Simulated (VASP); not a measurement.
# MgSe (F-43m) in VASP: single point with PBEsol

Aim: the single point of MgSe with PBEsol.

Everything below comes from runs of VASP 6.6.1. Logs are shortened: lines on timing, memory, paths and dates and some standing lists are left out, and cuts for length are marked.

### Step 1. The cell of the first run

Symmetry: F-43m, No. 216, cubic system. The conventional cell has a = 5.929 Å, b = 5.929 Å, c = 5.929 Å, α = 90.00°, β = 90.00°, γ = 90.00°. Within 3.4 Å of Mg (site symmetry -43m) lie 4 Se at 2.57 Å. Within 3.4 Å of Se (site symmetry -43m) lie 4 Mg at 2.57 Å.

### Step 2. Single point, PBEsol

INCAR reads:

```
SYSTEM = MgSe
ALGO = Normal ; EDIFF = 1E-6
ENCUT = 600 ; GGA = PS
GGA_COMPAT = .FALSE. ; ISIF = 2
ISMEAR = 0 ; LASPH = .TRUE.
LCHARG = .FALSE. ; LREAL = .FALSE.
LWAVE = .FALSE. ; NBANDS = 11
NELM = 120 ; PREC = Accurate
SIGMA = 0.02
```

KPOINTS reads:

```
k-points
0
G
  8 8 8
  0 0 0
```

POSCAR reads:

```
MgSe
1.0
    0.0000000000      2.9646519601      2.9646519601
    2.9646519601      0.0000000000      2.9646519601
    2.9646519601      2.9646519601      0.0000000000
Mg Se
1 1
Direct
    0.0000000000      0.0000000000      0.0000000000
    0.2500000000      0.2500000000      0.2500000000
```

Potentials or basis: VASP PAW PBE potentials, release 64 (Mg, Se).

Launch:

```sh
> cat potpaw_PBE.64/Mg/POTCAR potpaw_PBE.64/Se/POTCAR > POTCAR
> mpirun -np 1 vasp_std > vasp.out
```

OUTCAR:

```text
SYSTEM = MgSe
   EDIFF = 1E-6
   ENCUT = 600
   GGA = PS
   ISIF = 2
   ISMEAR = 0
   LASPH = .TRUE.
   LREAL = .FALSE.
   NELM = 120
   PREC = Accurate

 ion  position               nearest neighbor table
   1  0.000  0.000  0.000-   2 2.57   2 2.57   2 2.57   2 2.57
   2  0.250  0.250  0.250-   1 2.57   1 2.57   1 2.57   1 2.57

  LATTYP: Found a face centered cubic cell.
 ALAT       =     5.9293039202

  Lattice vectors:

 A1 = (   0.0000000000,   2.9646519601,   2.9646519601)
 A2 = (   2.9646519601,   0.0000000000,   2.9646519601)
 A3 = (   2.9646519601,   2.9646519601,   0.0000000000)

Analysis of symmetry for initial positions (statically):
=====================================================================
 Subroutine PRICEL returns:
 Original cell was already a primitive cell.

 Routine SETGRP: Setting up the symmetry group for a
 face centered cubic supercell.

 Subroutine GETGRP returns: Found 24 space group operations
 (whereof 24 operations were pure point group operations)
 out of a pool of 48 trial point group operations.

The static configuration has the point symmetry T_d .

Analysis of symmetry for dynamics (positions and initial velocities):
=====================================================================
 Subroutine PRICEL returns:
 Original cell was already a primitive cell.

 Routine SETGRP: Setting up the symmetry group for a
 face centered cubic supercell.

 Subroutine GETGRP returns: Found 24 space group operations
 (whereof 24 operations were pure point group operations)
 out of a pool of 48 trial point group operations.

The dynamic configuration has the point symmetry T_d .

 Subroutine INISYM returns: Found 24 space group operations
 (whereof 24 operations are pure point group operations),
 and found     1 'primitive' translations

----------------------------------------------------------------------------------------

                                     Primitive cell

  volume of cell :      52.1136

  direct lattice vectors                    reciprocal lattice vectors
     0.000000000  2.964651960  2.964651960    -0.168653861  0.168653861  0.168653861
     2.964651960  0.000000000  2.964651960     0.168653861 -0.168653861  0.168653861
     2.964651960  2.964651960  0.000000000     0.168653861  0.168653861 -0.168653861

  length of vectors
     4.192651010  4.192651010  4.192651010     0.292117056  0.292117056  0.292117056

  position of ions in fractional coordinates (direct lattice)
     0.000000000  0.000000000  0.000000000
     0.250000000  0.250000000  0.250000000

  ion indices of the primitive-cell ions
   primitive index   ion index
                 1           1
                 2           2

----------------------------------------------------------------------------------------

 KPOINTS: k-points

Automatic generation of k-mesh.
 Grid dimensions read from file:
 generate k-points for:    8    8    8

 Generating k-lattice:

  Cartesian coordinates                     Fractional coordinates (reciprocal lattice)
    -0.021081733  0.021081733  0.021081733     0.125000000  0.000000000  0.000000000
     0.021081733 -0.021081733  0.021081733     0.000000000  0.125000000  0.000000000
     0.021081733  0.021081733 -0.021081733     0.000000000  0.000000000  0.125000000

  Length of vectors
     0.036514632  0.036514632  0.036514632

  Shift w.r.t. Gamma in fractional coordinates (k-lattice)
     0.000000000  0.000000000  0.000000000

 Subroutine IBZKPT returns following result:
 ===========================================

 Found     29 irreducible k-points:

 Following reciprocal coordinates:
            Coordinates               Weight
  0.000000  0.000000  0.000000      1.000000
  0.125000  0.000000  0.000000      8.000000
  0.250000  0.000000  0.000000      8.000000
  0.375000  0.000000  0.000000      8.000000
  0.500000  0.000000  0.000000      4.000000
  0.125000  0.125000  0.000000      6.000000
[... 16 lines left out ...]
  0.500000  0.250000  0.125000     48.000000
 -0.375000  0.250000  0.125000     24.000000
 [... further k-points ...]
   k-points           NKPTS =     29   k-points in BZ     NKDIM =     29   number of bands    NBANDS=     11
   number of dos      NEDOS =    301   number of ions     NIONS =      2
   total plane-waves  NPLWV =  46656
   dimension x,y,z NGX =    36 NGY =   36 NGZ =   36
   dimension x,y,z NGXF=    72 NGYF=   72 NGZF=   72
   ions per type =               1   1
   NGX,Y,Z   is equivalent  to a cutoff of  14.27, 14.27, 14.27 a.u.
   NGXF,Y,Z  is equivalent  to a cutoff of  28.55, 28.55, 28.55 a.u.
 SYSTEM =  MgSe
   PREC   = accura    normal or accurate (medium, high low for compatibility)
   ISTART =      0    job   : 0-new  1-cont  2-samecut
   ICHARG =      2    charge: 1-file 2-atom 10-const
   ISPIN  =      1    spin polarized calculation?
   LNONCOLLINEAR =      F non collinear calculations
   LSORBIT =      F    spin-orbit coupling
   LASPH  =      T    aspherical Exc in radial PAW
   ENCUT  =  600.0 eV  44.10 Ry    6.64 a.u.   8.37  8.37  8.37*2*pi/ulx,y,z
   NELM   =    120;   NELMIN=  2; NELMDL= -5     # of ELM steps
   EDIFF  = 0.1E-05   stopping-criterion for ELM
   LREAL  =      F    real-space projection
   EDIFFG = 0.1E-04   stopping-criterion for IOM
   NSW    =      0    number of steps for IOM
   IBRION =     -1    ionic relax: 0-MD 1-quasi-New 2-CG
   NFREE  =      0    steps in history (QN), initial steepest desc. (CG)
   ISIF   =      2    stress and relaxation
   ISYM   =      2    0-nonsym 1-usesym 2-fastsym
   POTIM  = 0.5000    time-step for ionic-motion
   TEBEG  =    0.0;   TEEND  =   0.0 temperature during run
   PSTRESS=    0.0 pullay stress
   NELECT =       8.0000    total number of electrons
   NUPDOWN=      -1.0000    fix difference up-down
   EMIN   =  10.00;   EMAX   =-10.00  energy-range for DOS
   EFERMI =   0.00;   METHOD = LEGACY
   ISMEAR =     0;   SIGMA  =   0.02  broadening in eV -4-tet -1-fermi 0-gaus
   EFERMI_NEDOS =   21; number of points for ismear=-14 and -15
   IALGO  =     38    algorithm
   IMIX   =      4    mixing-type and parameters
     AMIX     =   0.40;   BMIX     =  1.00
     AMIX_MAG =   1.60;   BMIX_MAG =  1.00
  volume/ion in A,a.u.               =      26.06       175.84
  Fermi-wavevector in a.u.,A,eV,Ry     =   0.876572  1.656482 10.454433  0.768379
  Thomas-Fermi vector in A             =   1.996401
   LORBIT       =      0    0 simple, 1 ext, 2 COOP (PROOUT), +10 PAW based schemes
   GGA     = PS    functional components
   LHFCALC =     F    Hartree Fock is set to
   AEXX    =    0.0000 exact exchange contribution
   IVDW    =     0    specifies the selected vdW correction
   LEPSILON=     F    determine dielectric tensor
   LRPA    =     F    only Hartree local field effects (RPA)
 non-spin polarized calculation
 Gauss-broadening in eV      SIGMA  =   0.02
  energy-cutoff  :      600.00
  volume of cell :       52.11
 maximum number of plane-waves:      1807
 NGX is ok and might be reduce to    36
   NGX = 17   NGY = 17   NGZ = 17

 number of electron       8.0000000 magnetization

 Free energy of the ion-electron system (eV)
  ---------------------------------------------------
  ext. energy  EPLUGINS =         0.00000000
  ---------------------------------------------------
  free energy    TOTEN  =        -8.00592288 eV

  energy without entropy =       -8.00592288  energy(sigma->0) =       -8.00592288

 E-fermi :   0.7454     XC(G=0):  -8.3878

 val. band max:        0.6324058046   @ k =   0.0000   0.0000   0.0000
 cond. band min:       3.1710437857   @ k =   0.0000   0.0000   0.0000
 fundamental gap:      2.5386379811
 Fermi energy:         0.7453910559

 k-point     1 :       0.0000    0.0000    0.0000
  band No.  band energies     occupation
      1     -11.0201      2.00000
      2       0.6324      2.00000
      3       0.6324      2.00000
      4       0.6324      2.00000
      5       3.1710      0.00000
      6       7.7113      0.00000
      7       7.7113      0.00000
      8       7.7113      0.00000
      9      10.9010      0.00000
     10      10.9010      0.00000
     11      12.2290      0.00000

 k-point     2 :       0.1250    0.0000    0.0000
  band No.  band energies     occupation
      1     -10.9454      2.00000
      2      -0.1658      2.00000
      3       0.5710      2.00000
      4       0.5710      2.00000
      5       3.9297      0.00000
      6       7.5404      0.00000
      7       7.8878      0.00000
      8       7.8878      0.00000
      9      10.3355      0.00000
     10      10.3355      0.00000
     11      12.1820      0.00000

 k-point     3 :       0.2500    0.0000    0.0000
  band No.  band energies     occupation
      1     -10.7535      2.00000
      2      -1.3889      2.00000
      3       0.4335      2.00000
      4       0.4335      2.00000
      5       4.7375      0.00000
      6       7.7423      0.00000
      7       7.9626      0.00000
      8       7.9626      0.00000
      9      10.3150      0.00000
     10      10.3150      0.00000
     11      11.3718      0.00000

 k-point     4 :       0.3750    0.0000    0.0000
  band No.  band energies     occupation
      1     -10.5418      2.00000
      2      -2.3043      2.00000
      3       0.3089      2.00000
      4       0.3089      2.00000
      5       4.8355      0.00000
      6       7.6558      0.00000
      7       7.6558      0.00000
      8       8.4525      0.00000
      9      11.4118      0.00000
     10      11.5763      0.00000
     11      11.5763      0.00000
[... 239 lines left out ...]
 k-point    22 :       0.3750    0.2500    0.1250
  band No.  band energies     occupation
      1     -10.6055      2.00000
      2      -1.6058      2.00000
      3      -0.3017      2.00000
      4       0.2041      2.00000
      5       5.6529      0.00000
      6       6.6771      0.00000
      7       7.5048      0.00000
      8       9.0094      0.00000
      9       9.6551      0.00000
     10      12.2211      0.00000
     11      13.8138      0.00000

 k-point    23 :       0.5000    0.2500    0.1250
  band No.  band energies     occupation
      1     -10.4303      2.00000
      2      -2.0982      2.00000
      3      -0.6773      2.00000
      4       0.0112      2.00000
      5       5.9230      0.00000
      6       6.6124      0.00000
      7       7.8233      0.00000
      8       8.9544      0.00000
      9      10.7100      0.00000
     10      12.8012      0.00000
     11      13.7439      0.00000

 k-point    24 :      -0.3750    0.2500    0.1250
  band No.  band energies     occupation
      1     -10.3533      2.00000
      2      -2.3061      2.00000
      3      -0.7905      2.00000
      4      -0.0903      2.00000
      5       5.9874      0.00000
      6       6.3637      0.00000
      7       8.6916      0.00000
      8       8.9094      0.00000
      9      10.8524      0.00000
     10      12.4685      0.00000
     11      14.0502      0.00000

 [... further k-points ...]

------------------------ aborting loop because EDIFF is reached ----------------------------------------

  FORCE on cell =-STRESS in cart. coord.  units (eV):
  Direction    XX          YY          ZZ          XY          YZ          ZX
  --------------------------------------------------------------------------------------
  -------------------------------------------------------------------------------------
  Total        0.0611393      0.0611393      0.0611393      0.0000000      0.0000000      0.0000000
  in kB        1.8796630      1.8796630      1.8796630      0.0000000      0.0000000      0.0000000
  external PRESSURE =       1.8796630 kB  Pullay stress =       0.0000000 kB

 VOLUME and BASIS-vectors are now :
 -----------------------------------------------------------------------------
  energy-cutoff  :      600.00
  volume of cell :       52.11
      direct lattice vectors                 reciprocal lattice vectors
     0.000000000  2.964651960  2.964651960    -0.168653861  0.168653861  0.168653861
     2.964651960  0.000000000  2.964651960     0.168653861 -0.168653861  0.168653861
     2.964651960  2.964651960  0.000000000     0.168653861  0.168653861 -0.168653861

 POSITION                                       TOTAL-FORCE (eV/Angst)
 -----------------------------------------------------------------------------------
      0.00000      0.00000      0.00000         0.000000      0.000000      0.000000
      1.48233      1.48233      1.48233        -0.000000     -0.000000     -0.000000
 -----------------------------------------------------------------------------------
    total drift:                                0.000000      0.000000      0.000000

  FREE ENERGIE OF THE ION-ELECTRON SYSTEM (eV)
  ---------------------------------------------------
  free  energy   TOTEN  =        -8.0059228763 eV

  energy  without entropy=       -8.0059228763  energy(sigma->0) =       -8.00592288
```

Run time: 18 s. Hardware: 1 thread of AMD EPYC 7R13, shared host; peak memory 0.21 GiB.

Results:

```yaml
Free_energy: -8.0059 eV
Pressure: 0.2 GPa
Band_gap_on_the_k_mesh: 2.54 eV
```

Levels at points of the mesh, in eV from the valence-band top:
```
           k point  band 1  band 2  band 3  band 4  band 5  band 6  band 7  band 8  band 9
(0.00, 0.00, 0.00)  -11.65    0.00    0.00    0.00    2.54    7.08    7.08    7.08   10.27
(0.50, 0.00, 0.00)  -11.08   -3.28   -0.37   -0.37    4.16    6.87    6.87    8.04   11.49
(0.50, 0.50, 0.00)  -10.89   -2.99   -1.13   -1.13    3.28    4.82   10.67   11.23   11.23
```

Caveat: the PAW data sets were made with another functional, which shifts forces and pressure a little.
